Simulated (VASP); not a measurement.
# Hf3Ta2F (P6/mmm) in VASP: notebook

Runs on Hf3Ta2F. Level: PBE. Tasks: relaxation of cell and atoms.

Everything below comes from runs of VASP 6.6.1. Logs are shortened: lines on timing, memory, paths and dates and some standing lists are left out, and cuts for length are marked.

### Step 1. The cell of the first run

It takes space group P6/mmm (No. 191, hexagonal). The conventional cell has a = 5.353 Å, b = 5.353 Å, c = 3.909 Å, α = 90.00°, β = 90.00°, γ = 120.00°. Within 3.4 Å of Hf (site symmetry mmm) lie 4 Ta at 2.49 Å and 4 Hf at 2.68 Å and 4 F at 3.31 Å. Within 3.3 Å of Ta (site symmetry -6m2) lie 6 Hf at 2.49 Å and 3 Ta at 3.09 Å and 3 F at 3.09 Å. Within 4.1 Å of F (site symmetry 6/mmm) lie 6 Ta at 3.09 Å and 12 Hf at 3.31 Å and 2 F at 3.91 Å.

The cell was generated, and may not be a known phase.

### Step 2. Relaxation of cell and atoms, PBE

INCAR reads:

```
SYSTEM = Hf3Ta2F
ALGO = Normal
EDIFF = 1E-7
EDIFFG = -0.04
ENCUT = 600
GGA = PE
IBRION = 2
ISIF = 3
ISMEAR = 0
LASPH = .TRUE.
LCHARG = .FALSE.
LREAL = .FALSE.
LWAVE = .FALSE.
NELM = 100
NSW = 90
PREC = Accurate
SIGMA = 0.1
```

KPOINTS reads:

```
k-points
0
G
  6 6 4
  0 0 0
```

POSCAR reads:

```
Hf3Ta2F
1.0
    5.3527304900      0.0000000000      0.0000000000
   -2.6763652500      4.6356005900      0.0000000000
    0.0000000000      0.0000000000      3.9086775200
Hf Ta F
3 2 1
Direct
    0.0000000000      0.5000000000      0.5000000000
    0.5000000000      0.0000000000      0.5000000000
    0.5000000000      0.5000000000      0.5000000000
    0.3333333300      0.6666666700      0.0000000000
    0.6666666700      0.3333333300      0.0000000000
    0.0000000000      0.0000000000      0.0000000000
```

Potentials or basis: VASP PAW PBE potentials, release 64 (Hf_pv, Ta_pv, F).

Launch:

```sh
cat potpaw_PBE.64/Hf_pv/POTCAR potpaw_PBE.64/Ta_pv/POTCAR potpaw_PBE.64/F/POTCAR > POTCAR
mpirun -np 1 vasp_std > vasp.out
```

OUTCAR:

```text
SYSTEM = Hf3Ta2F
   EDIFF = 1E-7
   EDIFFG = -0.04
   ENCUT = 600
   GGA = PE
   IBRION = 2
   ISIF = 3
   ISMEAR = 0
   LASPH = .TRUE.
   LREAL = .FALSE.
   NELM = 100
   NSW = 90
   PREC = Accurate

 ion  position               nearest neighbor table
   1  0.000  0.500  0.500-   4 2.49   5 2.49   4 2.49   5 2.49   3 2.68   3 2.68   2 2.68   2 2.68

   2  0.500  0.000  0.500-   4 2.49   5 2.49   4 2.49   5 2.49   1 2.68   1 2.68   3 2.68   3 2.68

   3  0.500  0.500  0.500-   4 2.49   5 2.49   4 2.49   5 2.49   1 2.68   1 2.68   2 2.68   2 2.68

   4  0.333  0.667  0.000-   1 2.49   1 2.49   2 2.49   2 2.49   3 2.49   3 2.49   5 3.09   5 3.09
                             5 3.09
   5  0.667  0.333  0.000-   1 2.49   1 2.49   2 2.49   2 2.49   3 2.49   3 2.49   4 3.09   4 3.09
                             4 3.09
   6  0.000  0.000  0.000-

  LATTYP: Found a hexagonal cell.
 ALAT       =     5.3527304900
 C/A-ratio  =     0.7302212445

  Lattice vectors:

 A1 = (   5.3527304900,   0.0000000000,   0.0000000000)
 A2 = (  -2.6763652500,   4.6356005900,   0.0000000000)
 A3 = (   0.0000000000,   0.0000000000,   3.9086775200)

Analysis of symmetry for initial positions (statically):
=====================================================================
 Subroutine PRICEL returns:
 Original cell was already a primitive cell.

 Routine SETGRP: Setting up the symmetry group for a
 hexagonal supercell.

 Subroutine GETGRP returns: Found 24 space group operations
 (whereof 24 operations were pure point group operations)
 out of a pool of 24 trial point group operations.

The static configuration has the point symmetry D_6h.

Analysis of symmetry for dynamics (positions and initial velocities):
=====================================================================
 Subroutine PRICEL returns:
 Original cell was already a primitive cell.

 Routine SETGRP: Setting up the symmetry group for a
 hexagonal supercell.

 Subroutine GETGRP returns: Found 24 space group operations
 (whereof 24 operations were pure point group operations)
 out of a pool of 24 trial point group operations.

The dynamic configuration has the point symmetry D_6h.

 Subroutine INISYM returns: Found 24 space group operations
 (whereof 24 operations are pure point group operations),
 and found     1 'primitive' translations

----------------------------------------------------------------------------------------

                                     Primitive cell

  volume of cell :      96.9865

  direct lattice vectors                    reciprocal lattice vectors
[... 52 lines left out ...]
  0.000000  0.000000  0.000000      1.000000
  0.166667  0.000000  0.000000      6.000000
  0.333333 -0.000000  0.000000      6.000000
  0.500000  0.000000  0.000000      3.000000
  0.166667  0.166667  0.000000      6.000000
  0.333333  0.166667  0.000000     12.000000
[... 13 lines left out ...]
  0.333333  0.166667  0.500000     12.000000
  0.333333  0.333333  0.500000      2.000000
   k-points           NKPTS =     21   k-points in BZ     NKDIM =     21   number of bands    NBANDS=     35
   number of dos      NEDOS =    301   number of ions     NIONS =      6
   total plane-waves  NPLWV =  73728
   dimension x,y,z NGX =    48 NGY =   48 NGZ =   32
   dimension x,y,z NGXF=    96 NGYF=   96 NGZF=   64
   ions per type =               3   2   1
   NGX,Y,Z   is equivalent  to a cutoff of  14.91, 14.91, 13.61 a.u.
   NGXF,Y,Z  is equivalent  to a cutoff of  29.82, 29.82, 27.22 a.u.
 SYSTEM =  Hf3Ta2F
   PREC   = accura    normal or accurate (medium, high low for compatibility)
   ISTART =      0    job   : 0-new  1-cont  2-samecut
   ICHARG =      2    charge: 1-file 2-atom 10-const
   ISPIN  =      1    spin polarized calculation?
   LNONCOLLINEAR =      F non collinear calculations
   LSORBIT =      F    spin-orbit coupling
   LASPH  =      T    aspherical Exc in radial PAW
   ENCUT  =  600.0 eV  44.10 Ry    6.64 a.u.  10.69 10.69  7.81*2*pi/ulx,y,z
   NELM   =    100;   NELMIN=  2; NELMDL= -5     # of ELM steps
   EDIFF  = 0.1E-06   stopping-criterion for ELM
   LREAL  =      F    real-space projection
   EDIFFG = -.4E-01   stopping-criterion for IOM
   NSW    =     90    number of steps for IOM
   IBRION =      2    ionic relax: 0-MD 1-quasi-New 2-CG
   NFREE  =      1    steps in history (QN), initial steepest desc. (CG)
   ISIF   =      3    stress and relaxation
   ISYM   =      2    0-nonsym 1-usesym 2-fastsym
   POTIM  = 0.5000    time-step for ionic-motion
   TEBEG  =    0.0;   TEEND  =   0.0 temperature during run
   PSTRESS=    0.0 pullay stress
   NELECT =      59.0000    total number of electrons
   NUPDOWN=      -1.0000    fix difference up-down
   EMIN   =  10.00;   EMAX   =-10.00  energy-range for DOS
   EFERMI =   0.00;   METHOD = LEGACY
   ISMEAR =     0;   SIGMA  =   0.10  broadening in eV -4-tet -1-fermi 0-gaus
   EFERMI_NEDOS =   21; number of points for ismear=-14 and -15
   IALGO  =     38    algorithm
   IMIX   =      4    mixing-type and parameters
     AMIX     =   0.40;   BMIX     =  1.00
     AMIX_MAG =   1.60;   BMIX_MAG =  1.00
  volume/ion in A,a.u.               =      16.16       109.08
  Fermi-wavevector in a.u.,A,eV,Ry     =   1.387145  2.621323 26.179927  1.924170
  Thomas-Fermi vector in A             =   2.511394
   LORBIT       =      0    0 simple, 1 ext, 2 COOP (PROOUT), +10 PAW based schemes
   GGA     = PE    functional components
   LHFCALC =     F    Hartree Fock is set to
   AEXX    =    0.0000 exact exchange contribution
   IVDW    =     0    specifies the selected vdW correction
   LEPSILON=     F    determine dielectric tensor
   LRPA    =     F    only Hartree local field effects (RPA)
 conjugate gradient relaxation of ions
 non-spin polarized calculation
 Gauss-broadening in eV      SIGMA  =   0.10
  energy-cutoff  :      600.00
  volume of cell :       96.99
 maximum number of plane-waves:      3268
 NGX is ok and might be reduce to    48

--------------------------------------- Ionic step        1  -------------------------------------------

 number of electron      58.9999999 magnetization

 Free energy of the ion-electron system (eV)
  ---------------------------------------------------
  ext. energy  EPLUGINS =         0.00000000
  ---------------------------------------------------
  free energy    TOTEN  =       -43.45212142 eV

  energy without entropy =      -43.42057292  energy(sigma->0) =      -43.43634717

 E-fermi :   5.4617     XC(G=0): -12.0163

 val. band max:        5.4482092719   @ k =   0.3333  -0.0000   0.5000
 cond. band min:       5.4674598943   @ k =   0.3333   0.3333   0.5000
 fundamental gap:      0.0192506224
 Fermi energy:         5.4616602119
[... 1840 lines left out ...]
--------------------------------------- Ionic step        7  -------------------------------------------

 number of electron      59.0000008 magnetization

 Free energy of the ion-electron system (eV)
  ---------------------------------------------------
  ext. energy  EPLUGINS =         0.00000000
  ---------------------------------------------------
  free energy    TOTEN  =       -50.20439146 eV

  energy without entropy =      -50.17950687  energy(sigma->0) =      -50.19194917

 E-fermi :   2.6922     XC(G=0): -10.2975

 val. band max:        2.6622517955   @ k =   0.3333   0.3333   0.0000
 cond. band min:       2.6924195191   @ k =   0.3333   0.3333   0.2500
 fundamental gap:      0.0301677236
 Fermi energy:         2.6921511100
[... 829 lines left out ...]
  FREE ENERGIE OF THE ION-ELECTRON SYSTEM (eV)
  ---------------------------------------------------
  free  energy   TOTEN  =       -50.2043914621 eV

  energy  without entropy=      -50.1795068739  energy(sigma->0) =      -50.19194917

 reached required accuracy - stopping structural energy minimisation
```

Run time: 23 min. Hardware: 1 thread of AMD EPYC, shared host; peak memory 0.29 GiB.

What came out:

- Free energy: -50.2044 eV
- Relaxed volume: 23.29 Å³/atom
- Relaxed cell: a = 5.936 Å, b = 5.936 Å, c = 4.579 Å, α = 90.00°, β = 90.00°, γ = 120.00°
- Space group after relaxing (to 0.1 Å): P6/mmm (No. 191)
- Energy gained by relaxing: 1125.4 meV/atom
- Ionic steps: 7
- Pressure after relaxing: 0.0 GPa
- Band gap on the k mesh: zero (an odd number of electrons rules out a gap without spin polarisation)

The path:
```csv
step,energy change (eV),largest force (eV/Å),pressure (GPa),volume (Å³)
1,0.0000,0.0000,63.77,96.99
2,-0.1185,0.0000,-18.92,216.78
3,-6.7031,0.0000,-2.68,143.61
4,-6.7427,0.0000,-0.75,140.41
5,-6.7469,0.0000,0.16,138.99
6,-6.7510,0.0000,0.07,139.41
7,-6.7523,0.0000,0.01,139.74
```

Final structure:
```xyz
6
Lattice="5.9360 0.0000 0.0000 -2.9680 5.1407 0.0000 0.0000 0.0000 4.5793" Properties=species:S:1:pos:R:3 pbc="T T T"
Hf    4.4520    2.5704    2.2897
Hf    2.9680    0.0000    2.2897
Hf    1.4840    2.5704    2.2897
Ta    0.0000    3.4271    0.0000
Ta    2.9680    1.7136    0.0000
F     5.9360    0.0000    0.0000
```

Levels at points of the mesh, in eV from the Fermi level:
| k point | band 26 | band 27 | band 28 | band 29 | band 30 | band 31 | band 32 | band 33 | band 34 | band 35 |
| --- | --- | --- | --- | --- | --- | --- | --- | --- | --- | --- |
| (0.00, 0.00, 0.00) | -1.06 | -1.06 | -0.82 | -0.78 | -0.71 | 0.45 | 0.45 | 0.97 | 0.97 | 3.54 |
| (0.50, 0.00, 0.00) | -0.64 | -0.64 | -0.47 | -0.46 | -0.45 | 0.28 | 0.64 | 0.69 | 1.39 | 2.26 |
| (0.00, 0.00, 0.50) | -0.25 | -0.25 | 0.35 | 0.35 | 0.36 | 0.36 | 0.63 | 0.79 | 0.79 | 1.37 |
| (0.50, 0.00, 0.50) | -0.57 | -0.38 | -0.36 | -0.27 | 0.02 | 0.35 | 0.80 | 0.89 | 1.06 | 1.35 |

Caveat: the k points lie up to 0.34 Å⁻¹ apart in the final cell, too coarse for converged energies and pressures of a metal; the volume moved by over 15 % at a fixed basis, so the end points are rough; spin-orbit coupling is left out, which moves the levels of the heavy elements.

### Step 3. Relaxation of cell and atoms, PBE

This run uses another cell than the first one, of 23.37 Å³/atom.

INCAR reads:

```
  PREC = Accurate
  ENCUT = 600
  EDIFF = 1E-7
  ISMEAR = 0
  SIGMA = 0.1
  LREAL = F
  LASPH = T
  NELM = 80
  ALGO = Normal
  ISIF = 3
  LWAVE = F
  LCHARG = F
  GGA = PE
  IBRION = 2
  NSW = 100
  EDIFFG = -0.01
```

KPOINTS reads:

```
regular mesh
0
Gamma
  6 6 8
```

POSCAR reads:

```
Hf3Ta2F
1.0
    5.9452039972      0.0000000000      0.0000000000
   -2.9726019986      5.1486976922      0.0000000000
    0.0000000000      0.0000000000      4.5804543455
Hf Ta F
3 2 1
Direct
    0.0000000000      0.5000000000      0.5000000000
    0.5000000000      0.0000000000      0.5000000000
    0.5000000000      0.5000000000      0.5000000000
    0.3333333333      0.6666666667      0.0000000000
    0.6666666667      0.3333333333      0.0000000000
    0.0000000000      0.0000000000      0.0000000000
```

Potentials or basis: VASP PAW PBE potentials, release 64 (Hf_pv, Ta_pv, F).

Launch:

```sh
cat potpaw_PBE.64/Hf_pv/POTCAR potpaw_PBE.64/Ta_pv/POTCAR potpaw_PBE.64/F/POTCAR > POTCAR
mpirun -np 1 vasp_std > vasp.out
```

Wall time 29 min (1 thread of AMD EPYC, shared host); peak memory 0.41 GiB.

It converged, with:

* Free energy: -50.2238 eV
* Relaxed volume: 23.42 Å³/atom
* Relaxed cell: a = 5.962 Å, b = 5.962 Å, c = 4.564 Å, α = 90.00°, β = 90.00°, γ = 120.00°
* Space group after relaxing (to 0.1 Å): P6/mmm (No. 191)
* Energy gained by relaxing: 0.1 meV/atom
* Ionic steps: 6
* Pressure after relaxing: 0.0 GPa
* Band gap on the k mesh: zero (an odd number of electrons rules out a gap without spin polarisation)

Step by step:
```tsv
step	energy change (eV)	largest force (eV/Å)	pressure (GPa)	volume (Å³)
1	0.0000	0.0000	0.03	140.21
2	-0.0006	0.0000	0.05	140.30
3	-0.0008	0.0000	0.07	140.38
4	-0.0008	0.0000	0.07	140.38
5	-0.0008	0.0000	-0.08	140.66
6	-0.0009	0.0000	0.00	140.51
```

Final structure:
```xyz
6
Lattice="5.9619 0.0000 0.0000 -2.9810 5.1632 0.0000 0.0000 0.0000 4.5645" Properties=species:S:1:pos:R:3 pbc="T T T"
Hf   -1.4905    2.5816    2.2822
Hf    2.9810    0.0000    2.2822
Hf    1.4905    2.5816    2.2822
Ta    0.0000    3.4421    0.0000
Ta    2.9810    1.7211    0.0000
F     0.0000    0.0000    4.5645
```

Levels at points of the mesh, in eV from the Fermi level:
```tsv
k point	band 28	band 29	band 30	band 31	band 32	band 33
(0.00, 0.00, 0.00)	-0.88	-0.77	-0.69	0.44	0.44	0.93
(0.50, 0.00, 0.00)	-0.51	-0.48	-0.47	0.24	0.63	0.65
(0.00, 0.00, 0.50)	0.33	0.33	0.37	0.37	0.63	0.75
(0.50, 0.00, 0.50)	-0.37	-0.29	-0.03	0.32	0.79	0.89
```

Caveat: spin-orbit coupling is left out, which moves the levels of the heavy elements.

The gap in the log of VASP goes by the Fermi energy; the results here count the filled bands.